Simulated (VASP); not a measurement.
# Sn2TeAs2 (P-3m1) in VASP: single point with PBE

Aim: the single point of Sn2TeAs2 with PBE.

All numbers are computed with VASP 6.6.1; they aren't measurements. Logs are shortened: lines on timing, memory, paths and dates and some standing lists are left out, and cuts for length are marked.

### Step 1. The cell of the first run

Symmetry: P-3m1, No. 164, trigonal system. Conventional cell: a = 4.765 Å, b = 4.765 Å, c = 7.144 Å, α = 90.00°, β = 90.00°, γ = 120.00°. Within 3.8 Å of Sn (site symmetry 3m) lie 4 As at 2.89 to 2.93 Å and 3 Sn at 3.44 Å and 3 Te at 3.75 Å. Within 4.2 Å of Te (site symmetry -3m) lie 6 As at 3.22 Å and 6 Sn at 3.75 Å. As (site symmetry 3m) has 4 Sn at 2.89 to 2.93 Å and 3 Te at 3.22 Å within 3.8 Å.

The cell was generated, and may not be a known phase.

### Step 2. Single point, PBE

The input, INCAR:

```
ALGO = Normal
EDIFF = 1E-6
ENCUT = 500
GGA = PE
GGA_COMPAT = F
ISIF = 2
ISMEAR = 0
LASPH = T
LCHARG = T
LELF = T
LREAL = F
LVHAR = T
LWAVE = F
NBANDS = 30
NELM = 120
PREC = Accurate
SIGMA = 0.2
```

The input, KPOINTS:

```
k-points
0
Gamma
  4 4 2
```

The input, POSCAR:

```
Sn2TeAs2
1.0
    4.7654588747      0.0000000000      0.0000000000
   -2.3827294373      4.1270084462      0.0000000000
    0.0000000000      0.0000000000      7.1444669136
Sn Te As
2 1 2
Direct
    0.3333333333      0.6666666667      0.6439506497
    0.6666666667      0.3333333333      0.3560493503
    0.0000000000      0.0000000000      0.0000000000
    0.3333333333      0.6666666667      0.2334095772
    0.6666666667      0.3333333333      0.7665904228
```

Potentials or basis: VASP PAW PBE potentials, release 64 (Sn_d, Te, As).

Run with:

```sh
> cat potpaw_PBE.64/Sn_d/POTCAR potpaw_PBE.64/Te/POTCAR potpaw_PBE.64/As/POTCAR > POTCAR
> mpirun -np 1 vasp_std > vasp.out
```

OUTCAR:

```text
EDIFF = 1E-6
   ENCUT = 500
   GGA = PE
   ISIF = 2
   ISMEAR = 0
   LASPH = T
   LREAL = F
   NELM = 120
   PREC = Accurate

 ion  position               nearest neighbor table
   1  0.333  0.667  0.644-   5 2.89   5 2.89   5 2.89   4 2.93   2 3.44   2 3.44   2 3.44
   2  0.667  0.333  0.356-   4 2.89   4 2.89   4 2.89   5 2.93   1 3.44   1 3.44   1 3.44
   3  0.000  0.000  0.000-   4 3.22   5 3.22   4 3.22   5 3.22   5 3.22   4 3.22
   4  0.333  0.667  0.233-   2 2.89   2 2.89   2 2.89   1 2.93   3 3.22   3 3.22   3 3.22
   5  0.667  0.333  0.767-   1 2.89   1 2.89   1 2.89   2 2.93   3 3.22   3 3.22   3 3.22

  LATTYP: Found a hexagonal cell.
 ALAT       =     4.7654588747
 C/A-ratio  =     1.4992190892

  Lattice vectors:

 A1 = (   4.7654588747,   0.0000000000,   0.0000000000)
 A2 = (  -2.3827294373,   4.1270084462,   0.0000000000)
 A3 = (   0.0000000000,   0.0000000000,   7.1444669136)

Analysis of symmetry for initial positions (statically):
=====================================================================
 Subroutine PRICEL returns:
 Original cell was already a primitive cell.

 Routine SETGRP: Setting up the symmetry group for a
 hexagonal supercell.

 Subroutine GETGRP returns: Found 12 space group operations
 (whereof 12 operations were pure point group operations)
 out of a pool of 24 trial point group operations.

The static configuration has the point symmetry D_3d.

Analysis of symmetry for dynamics (positions and initial velocities):
=====================================================================
 Subroutine PRICEL returns:
 Original cell was already a primitive cell.

 Routine SETGRP: Setting up the symmetry group for a
 hexagonal supercell.

 Subroutine GETGRP returns: Found 12 space group operations
 (whereof 12 operations were pure point group operations)
 out of a pool of 24 trial point group operations.

The dynamic configuration has the point symmetry D_3d.

 Subroutine INISYM returns: Found 12 space group operations
 (whereof 12 operations are pure point group operations),
 and found     1 'primitive' translations

----------------------------------------------------------------------------------------

                                     Primitive cell

[... 77 lines left out ...]
   ENCUT  =  500.0 eV  36.75 Ry    6.06 a.u.   8.69  8.69 13.03*2*pi/ulx,y,z
   NELM   =    120;   NELMIN=  2; NELMDL= -5     # of ELM steps
   EDIFF  = 0.1E-05   stopping-criterion for ELM
   LREAL  =      F    real-space projection
   EDIFFG = 0.1E-04   stopping-criterion for IOM
   NSW    =      0    number of steps for IOM
   IBRION =     -1    ionic relax: 0-MD 1-quasi-New 2-CG
   NFREE  =      0    steps in history (QN), initial steepest desc. (CG)
   ISIF   =      2    stress and relaxation
   ISYM   =      2    0-nonsym 1-usesym 2-fastsym
   POTIM  = 0.5000    time-step for ionic-motion
   TEBEG  =    0.0;   TEEND  =   0.0 temperature during run
   PSTRESS=    0.0 pullay stress
   NELECT =      44.0000    total number of electrons
   NUPDOWN=      -1.0000    fix difference up-down
   EMIN   =  10.00;   EMAX   =-10.00  energy-range for DOS
   EFERMI =   0.00;   METHOD = LEGACY
   ISMEAR =     0;   SIGMA  =   0.20  broadening in eV -4-tet -1-fermi 0-gaus
   EFERMI_NEDOS =   21; number of points for ismear=-14 and -15
   IALGO  =     38    algorithm
   IMIX   =      4    mixing-type and parameters
     AMIX     =   0.40;   BMIX     =  1.00
     AMIX_MAG =   1.60;   BMIX_MAG =  1.00
  volume/ion in A,a.u.               =      28.10       189.64
  Fermi-wavevector in a.u.,A,eV,Ry     =   1.111704  2.100816 16.815241  1.235885
  Thomas-Fermi vector in A             =   2.248270
   LORBIT       =      0    0 simple, 1 ext, 2 COOP (PROOUT), +10 PAW based schemes
   GGA     = PE    functional components
   LHFCALC =     F    Hartree Fock is set to
   AEXX    =    0.0000 exact exchange contribution
   IVDW    =     0    specifies the selected vdW correction
   LEPSILON=     F    determine dielectric tensor
   LRPA    =     F    only Hartree local field effects (RPA)
 non-spin polarized calculation
 Gauss-broadening in eV      SIGMA  =   0.20
  energy-cutoff  :      500.00
  volume of cell :      140.51
 maximum number of plane-waves:      3588
 NGX is ok and might be reduce to    36
   NGX = 17   NGY = 17   NGZ = 27

 number of electron      43.9999996 magnetization

 Free energy of the ion-electron system (eV)
  ---------------------------------------------------
  ext. energy  EPLUGINS =         0.00000000
  ---------------------------------------------------
  free energy    TOTEN  =       -19.51842357 eV

  energy without entropy =      -19.44636616  energy(sigma->0) =      -19.48239487

 E-fermi :   5.8765     XC(G=0):  -9.5495

 val. band max:        5.8510000963   @ k =   0.2500   0.0000   0.5000
 cond. band min:       5.9326980949   @ k =   0.2500   0.2500   0.0000
 fundamental gap:      0.0816979985
 Fermi energy:         5.8765278522

 k-point     1 :       0.0000    0.0000    0.0000
  band No.  band energies     occupation
      1     -15.7728      2.00000
      2     -15.7689      2.00000
      3     -15.7689      2.00000
      4     -15.7468      2.00000
      5     -15.7468      2.00000
      6     -15.7176      2.00000
[... 253 lines left out ...]
     29       9.9212      0.00000
     30      11.0925      0.00000

------------------------ aborting loop because EDIFF is reached ----------------------------------------

  FORCE on cell =-STRESS in cart. coord.  units (eV):
  Direction    XX          YY          ZZ          XY          YZ          ZX
  --------------------------------------------------------------------------------------
  -------------------------------------------------------------------------------------
  Total        0.3119888      0.3119888     -0.4641462      0.0000000      0.0000000     -0.0000000
  in kB        3.5574570      3.5574570     -5.2924337      0.0000000      0.0000000     -0.0000000
  external PRESSURE =       0.6074934 kB  Pullay stress =       0.0000000 kB

 VOLUME and BASIS-vectors are now :
 -----------------------------------------------------------------------------
  energy-cutoff  :      500.00
  volume of cell :      140.51
      direct lattice vectors                 reciprocal lattice vectors
     4.765458875  0.000000000  0.000000000     0.209843381  0.121153132  0.000000000
    -2.382729437  4.127008446  0.000000000     0.000000000  0.242306264  0.000000000
     0.000000000  0.000000000  7.144466914     0.000000000  0.000000000  0.139968456

 POSITION                                       TOTAL-FORCE (eV/Angst)
 -----------------------------------------------------------------------------------
     -0.00000      2.75134      4.60068        -0.000000      0.000000     -0.046504
      2.38273      1.37567      2.54378         0.000000     -0.000000      0.046504
      0.00000      0.00000      0.00000        -0.000000     -0.000000     -0.000000
     -0.00000      2.75134      1.66759        -0.000000      0.000000      0.068702
      2.38273      1.37567      5.47688         0.000000     -0.000000     -0.068702
 -----------------------------------------------------------------------------------
    total drift:                                0.000000      0.000000      0.000000

  FREE ENERGIE OF THE ION-ELECTRON SYSTEM (eV)
  ---------------------------------------------------
  free  energy   TOTEN  =       -19.5184235731 eV

  energy  without entropy=      -19.4463661577  energy(sigma->0) =      -19.48239487
```

stdout:

```text
POSCAR found type information on POSCAR SnTeAs
 POSCAR found :  3 types and       5 ions
 scaLAPACK will be used
 LDA part: xc-table for (Slater+PW92), standard interpolation
 POSCAR, INCAR and KPOINTS ok, starting setup
 FFT: planning ... GRIDC
 FFT: planning ... GRID_SOFT
 FFT: planning ... GRID
 WAVECAR not read
 entering main loop
```

It took 20 s on 1 thread of Intel Xeon (Emerald Rapids), shared host; peak memory 0.26 GiB.

Results:

```yaml
Free_energy: -19.5184 eV
Pressure: 0.1 GPa
Largest_force: 0.069 eV/Å
Band_gap_on_the_k_mesh: zero (bands 22 and 23 overlap by 2.06 eV)
```

Forces in eV/Å, atoms in the order of the input:
```
Sn   0.000  0.000 -0.047
Sn   0.000  0.000  0.047
Te   0.000  0.000  0.000
As   0.000  0.000  0.069
As   0.000  0.000 -0.069
```

Stress tensor (GPa, compression positive):
```
 0.36  0.00  0.00
 0.00  0.36  0.00
 0.00  0.00 -0.53
```

Levels at points of the mesh, in eV from the Fermi level:
```
           k point  band 19  band 20  band 21  band 22  band 23  band 24  band 25  band 26
(0.00, 0.00, 0.00)    -2.51    -1.66    -1.45    -0.77    -0.77    -0.46     1.61     1.61
(0.50, 0.00, 0.00)    -2.41    -2.32    -0.92    -0.80     0.92     1.90     2.53     2.98
(0.00, 0.00, 0.50)    -1.93    -1.93    -1.64    -1.64    -1.53     0.75     1.41     1.41
(0.50, 0.00, 0.50)    -2.84    -2.75    -1.22     0.52     0.87     1.14     1.15     2.89
```

Caveat: the k points lie up to 0.44 Å⁻¹ apart, too coarse for converged energies and pressures of a metal; spin-orbit coupling is left out, which moves the levels of the heavy elements.

The gap in the log of VASP goes by the Fermi energy; the results here count the filled bands.